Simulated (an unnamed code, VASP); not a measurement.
**BeBC4: VASP beside the unnamed code**

```
Be B C
1.0
     3.37198    0.00000    0.00000
     0.00000    3.37198    0.00000
     0.00000    0.00000    5.11652
Be B C
1 1 4
Direct
  0.00000 0.00000 0.50000
  0.50000 0.50000 0.50000
  0.00000 0.50000 0.25741
  0.50000 0.00000 0.25741
  0.00000 0.50000 0.74259
  0.50000 0.00000 0.74259
```

Alike in both runs: task relaxation of cell and atoms; functional PBE; k mesh 6 × 6 × 4; occupations gaussian, width 0.1 eV; no spin polarisation.

|  | VASP | unnamed code |
| --- | --- | --- |
| version | VASP 6.6.1 | unnamed code |
| potentials or method | VASP PAW PBE potentials, release 64 (Be, B, C), cutoff 600 eV | scalar-relativistic, plane waves, PAW |
| valence electrons in the cell | 21 | 21 |

|  | VASP | unnamed code | unnamed code less VASP |
| --- | --- | --- | --- |
| gap on the k mesh at the Fermi level, each at its own relaxed structure (eV) | none | none | - |
| relaxed volume (Å³/atom) | 6.41 | 6.42 | +0.004 |
| relaxed length of the cell vector where the two differ most in proportion (Å) | 2.920 | 3.748 | +0.8277 |

A gap of «none» marks a metal or a gap that the smearing closes. One of these differences is far larger than is usual between the two programs; its cause wasn't traced.

Noted on VASP's run: the volume moved by over 15 %.

Time and hardware:

- unnamed code: 45 s of wall time on 1 thread of an Intel Xeon at 2.7 GHz, started by `dft run input.yaml --threads 1 --pin off --max-ram 2560MiB --backend cpu --events-out ev --progress --plain --runs-dir out`.

Each time is that of a single run on a shared host, so it is rough. The unnamed code's time covers its whole relaxation, of 17 steps. The unnamed code was a development build.
